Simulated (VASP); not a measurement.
# Ge (I4_1/amd) in VASP: notebook, part 2 of 2

VASP 6.6.1. Earlier steps stand in the parts before.

### Step 3. Single point, r2SCAN

File POSCAR:

```
Ge
1.0
   -2.6033005382      2.6033005382      1.4232407679
    2.6033005382     -2.6033005382      1.4232407679
    2.6033005382      2.6033005382     -1.4232407679
Ge
2
Direct
    0.2500000000      0.7500000000      0.5000000000
    0.5000000000      0.5000000000      0.0000000000
```

File INCAR.step1:

```
PREC     = Accurate       # precision mode
ENCUT    = 520            # plane-wave cutoff, eV
ISMEAR   = 0              # smearing method
SIGMA    = 0.1            # smearing width, eV
LREAL    = False          # projectors in reciprocal space
LASPH    = True           # aspherical terms in the spheres
NELM     = 100            # most SCF steps
NBANDS   = 21             # bands
GGA      = PE             # functional
ALGO     = Normal         # electronic algorithm
EDIFF    = 1E-4           # SCF threshold, eV
LWAVE    = True           # write WAVECAR
LCHARG   = False          # write CHGCAR
```

File INCAR.step2:

```
PREC     = Accurate       # precision mode
ENCUT    = 520            # plane-wave cutoff, eV
EDIFF    = 1E-6           # SCF threshold, eV
ISMEAR   = 0              # smearing method
SIGMA    = 0.1            # smearing width, eV
LREAL    = False          # projectors in reciprocal space
LASPH    = True           # aspherical terms in the spheres
NELM     = 100            # most SCF steps
ALGO     = Normal         # electronic algorithm
ISIF     = 2              # what is computed and relaxed
LWAVE    = False          # write WAVECAR
LCHARG   = True           # write CHGCAR
METAGGA  = R2SCAN         # meta-GGA
LMIXTAU  = True         
LELF     = True           # ELF
LVHAR    = True         
NBANDS   = 21             # bands
ISTART   = 1
```

File KPOINTS:

```
Automatic mesh
0
Gamma
  16 16 16
```

Potentials or basis: VASP PAW PBE potentials, release 64 (Ge_d).

Launch:

```
$ cat potpaw_PBE.64/Ge_d/POTCAR > POTCAR
$ cp INCAR.step1 INCAR
$ mpirun -np 1 vasp_std > vasp.out
$ cp INCAR.step2 INCAR
$ mpirun -np 1 vasp_std > vasp.out
```

OUTCAR:

```text
PREC = Accurate
   ENCUT = 520
   EDIFF = 1E-6
   ISMEAR = 0
   LREAL = False
   LASPH = True
   NELM = 100
   ISIF = 2
   METAGGA = R2SCAN
   ISTART = 1

 ion  position               nearest neighbor table
   1  0.250  0.750  0.500-   2 2.70   2 2.70   2 2.70   2 2.70
   2  0.500  0.500  0.000-   1 2.70   1 2.70   1 2.70   1 2.70

  LATTYP: Found a body centered tetragonal cell.
 ALAT       =     5.2066010764
 C/A-ratio  =     0.5467062857

  Lattice vectors:

 A1 = (  -2.6033005382,   2.6033005382,   1.4232407679)
 A2 = (   2.6033005382,  -2.6033005382,   1.4232407679)
 A3 = (   2.6033005382,   2.6033005382,  -1.4232407679)

Analysis of symmetry for initial positions (statically):
=====================================================================
 Subroutine PRICEL returns:
 Original cell was already a primitive cell.

 Routine SETGRP: Setting up the symmetry group for a
 body centered tetragonal supercell.

 Subroutine GETGRP returns: Found 16 space group operations
 (whereof  8 operations were pure point group operations)
 out of a pool of 16 trial point group operations.

The static configuration has the point symmetry D_2d.
 The point group associated with its full space group is D_4h.

Analysis of symmetry for dynamics (positions and initial velocities):
=====================================================================
 Subroutine PRICEL returns:
 Original cell was already a primitive cell.

 Routine SETGRP: Setting up the symmetry group for a
 body centered tetragonal supercell.

 Subroutine GETGRP returns: Found 16 space group operations
 (whereof  8 operations were pure point group operations)
 out of a pool of 16 trial point group operations.

The dynamic configuration has the point symmetry D_2d.
 The point group associated with its full space group is D_4h.

 Subroutine INISYM returns: Found 16 space group operations
 (whereof  8 operations are pure point group operations),
 and found     1 'primitive' translations

----------------------------------------------------------------------------------------

                                     Primitive cell

  volume of cell :      38.5822

  direct lattice vectors                    reciprocal lattice vectors
    -2.603300538  2.603300538  1.423240768     0.000000000  0.192063879  0.351310903
     2.603300538 -2.603300538  1.423240768     0.192063879  0.000000000  0.351310903
     2.603300538  2.603300538 -1.423240768     0.192063879  0.192063879  0.000000000

  length of vectors
     3.947146016  3.947146016  3.947146016     0.400384671  0.400384671  0.271619343

  position of ions in fractional coordinates (direct lattice)
     0.250000000  0.750000000  0.500000000
     0.500000000  0.500000000  0.000000000

  ion indices of the primitive-cell ions
   primitive index   ion index
                 1           1
                 2           2

----------------------------------------------------------------------------------------

 KPOINTS: Automatic mesh

Automatic generation of k-mesh.
 Grid dimensions read from file:
 generate k-points for:   16   16   16

 Generating k-lattice:

  Cartesian coordinates                     Fractional coordinates (reciprocal lattice)
     0.000000000  0.012003992  0.021956931     0.062500000  0.000000000 -0.000000000
     0.012003992  0.000000000  0.021956931     0.000000000  0.062500000 -0.000000000
     0.012003992  0.012003992  0.000000000     0.000000000  0.000000000  0.062500000

  Length of vectors
     0.025024042  0.025024042  0.016976209

  Shift w.r.t. Gamma in fractional coordinates (k-lattice)
     0.000000000  0.000000000  0.000000000

 Subroutine IBZKPT returns following result:
 ===========================================

 Found    349 irreducible k-points:

 Following reciprocal coordinates:
            Coordinates               Weight
  0.000000  0.000000  0.000000      1.000000
  0.062500 -0.000000  0.000000      8.000000
  0.125000 -0.000000  0.000000      8.000000
  0.187500  0.000000  0.000000      8.000000
  0.250000 -0.000000  0.000000      8.000000
  0.312500 -0.000000  0.000000      8.000000
[... 16 lines left out ...]
 -0.125000  0.062500 -0.000000     16.000000
 -0.062500  0.062500  0.000000      4.000000
 [... further k-points ...]
   k-points           NKPTS =    349   k-points in BZ     NKDIM =    349   number of bands    NBANDS=     21
   number of dos      NEDOS =    301   number of ions     NIONS =      2
   total plane-waves  NPLWV =  27000
   dimension x,y,z NGX =    30 NGY =   30 NGZ =   30
   dimension x,y,z NGXF=    60 NGYF=   60 NGZF=   60
   ions per type =               2
   NGX,Y,Z   is equivalent  to a cutoff of  12.64, 12.64, 12.64 a.u.
   NGXF,Y,Z  is equivalent  to a cutoff of  25.27, 25.27, 25.27 a.u.
 SYSTEM =  unknown system
   PREC   = accura    normal or accurate (medium, high low for compatibility)
   ISTART =      1    job   : 0-new  1-cont  2-samecut
   ICHARG =      0    charge: 1-file 2-atom 10-const
   ISPIN  =      1    spin polarized calculation?
   LNONCOLLINEAR =      F non collinear calculations
   LSORBIT =      F    spin-orbit coupling
   LASPH  =      T    aspherical Exc in radial PAW
   ENCUT  =  520.0 eV  38.22 Ry    6.18 a.u.   7.34  7.34  7.34*2*pi/ulx,y,z
   NELM   =    100;   NELMIN=  2; NELMDL=  0     # of ELM steps
   EDIFF  = 0.1E-05   stopping-criterion for ELM
   LREAL  =      F    real-space projection
   EDIFFG = 0.1E-04   stopping-criterion for IOM
   NSW    =      0    number of steps for IOM
   IBRION =     -1    ionic relax: 0-MD 1-quasi-New 2-CG
   NFREE  =      0    steps in history (QN), initial steepest desc. (CG)
   ISIF   =      2    stress and relaxation
   ISYM   =      2    0-nonsym 1-usesym 2-fastsym
   POTIM  = 0.5000    time-step for ionic-motion
   TEBEG  =    0.0;   TEEND  =   0.0 temperature during run
   PSTRESS=    0.0 pullay stress
   NELECT =      28.0000    total number of electrons
   NUPDOWN=      -1.0000    fix difference up-down
   EMIN   =  10.00;   EMAX   =-10.00  energy-range for DOS
   EFERMI =   0.00;   METHOD = LEGACY
   ISMEAR =     0;   SIGMA  =   0.10  broadening in eV -4-tet -1-fermi 0-gaus
   EFERMI_NEDOS =   21; number of points for ismear=-14 and -15
   IALGO  =     38    algorithm
   IMIX   =      4    mixing-type and parameters
     AMIX     =   0.40;   BMIX     =  1.00
     AMIX_MAG =   1.60;   BMIX_MAG =  1.00
  volume/ion in A,a.u.               =      19.29       130.18
  Fermi-wavevector in a.u.,A,eV,Ry     =   1.471178  2.780123 29.447964  2.164364
  Thomas-Fermi vector in A             =   2.586345
   LORBIT       =      0    0 simple, 1 ext, 2 COOP (PROOUT), +10 PAW based schemes
   METAGGA = R2SCAN    functional components
   LHFCALC =     F    Hartree Fock is set to
   AEXX    =    0.0000 exact exchange contribution
   IVDW    =     0    specifies the selected vdW correction
   LEPSILON=     F    determine dielectric tensor
   LRPA    =     F    only Hartree local field effects (RPA)
 non-spin polarized calculation
 Gauss-broadening in eV      SIGMA  =   0.10
  energy-cutoff  :      520.00
  volume of cell :       38.58
 maximum number of plane-waves:      1065
 NGX is ok and might be reduce to    30

 number of electron      28.0000012 magnetization

 Free energy of the ion-electron system (eV)
  ---------------------------------------------------
  ext. energy  EPLUGINS =         0.00000000
  ---------------------------------------------------
  free energy    TOTEN  =       -27.01994141 eV

  energy without entropy =      -27.01641277  energy(sigma->0) =      -27.01817709

 E-fermi :   6.2647     XC(G=0): -12.1446

 val. band max:        6.2603658825   @ k =  -0.3750  -0.3750   0.0625
 cond. band min:       6.2753705740   @ k =   0.4375   0.3750   0.0000
 fundamental gap:      0.0150046915
 Fermi energy:         6.2647446727

 k-point     1 :       0.0000    0.0000    0.0000
  band No.  band energies     occupation
      1     -19.2156      2.00000
      2     -19.1714      2.00000
      3     -19.1409      2.00000
      4     -19.1392      2.00000
      5     -19.0436      2.00000
      6     -19.0436      2.00000
[... 13 lines left out ...]
     20      18.2413      0.00000
     21      19.1569      0.00000
[... 529 lines left out ...]
 k-point    24 :      -0.0625    0.0625    0.0000
  band No.  band energies     occupation
      1     -19.2136      2.00000
      2     -19.1718      2.00000
      3     -19.1422      2.00000
      4     -19.1374      2.00000
      5     -19.0445      2.00000
      6     -19.0424      2.00000
[... 13 lines left out ...]
     20      18.5289      0.00000
     21      19.0926      0.00000

 [... further k-points ...]

------------------------ aborting loop because EDIFF is reached ----------------------------------------

  FORCE on cell =-STRESS in cart. coord.  units (eV):
  Direction    XX          YY          ZZ          XY          YZ          ZX
  --------------------------------------------------------------------------------------
  -------------------------------------------------------------------------------------
  Total       -0.6471257     -0.6471257     -0.5662533      0.0000000     -0.0000000      0.0000000
  in kB      -26.8727569    -26.8727569    -23.5144220      0.0000000     -0.0000000      0.0000000
  external PRESSURE =     -25.7533120 kB  Pullay stress =       0.0000000 kB

 VOLUME and BASIS-vectors are now :
 -----------------------------------------------------------------------------
  energy-cutoff  :      520.00
  volume of cell :       38.58
      direct lattice vectors                 reciprocal lattice vectors
    -2.603300538  2.603300538  1.423240768     0.000000000  0.192063879  0.351310903
     2.603300538 -2.603300538  1.423240768     0.192063879  0.000000000  0.351310903
     2.603300538  2.603300538 -1.423240768     0.192063879  0.192063879  0.000000000

 POSITION                                       TOTAL-FORCE (eV/Angst)
 -----------------------------------------------------------------------------------
      2.60330      0.00000      0.71162        -0.000000      0.000000      0.000000
      0.00000      0.00000      1.42324         0.000000     -0.000000     -0.000000
 -----------------------------------------------------------------------------------
    total drift:                                0.000000     -0.000000      0.000000

  FREE ENERGIE OF THE ION-ELECTRON SYSTEM (eV)
  ---------------------------------------------------
  free  energy   TOTEN  =       -27.0199414101 eV

  energy  without entropy=      -27.0164127666  energy(sigma->0) =      -27.01817709
```

It took 27 min on 1 thread of Intel Xeon 8259CL, shared host; peak memory 0.34 GiB.

What came out:

| Item | Value |
| --- | --- |
| Free energy | -27.0199 eV |
| Pressure | -2.6 GPa |
| Band gap on the k mesh | zero (bands 14 and 15 overlap by 5.30 eV) |

Stress tensor (GPa, compression positive):
```
-2.69  0.00  0.00
 0.00 -2.69  0.00
 0.00  0.00 -2.35
```

Caveat: the PAW data sets were made with another functional, which shifts forces and pressure a little.
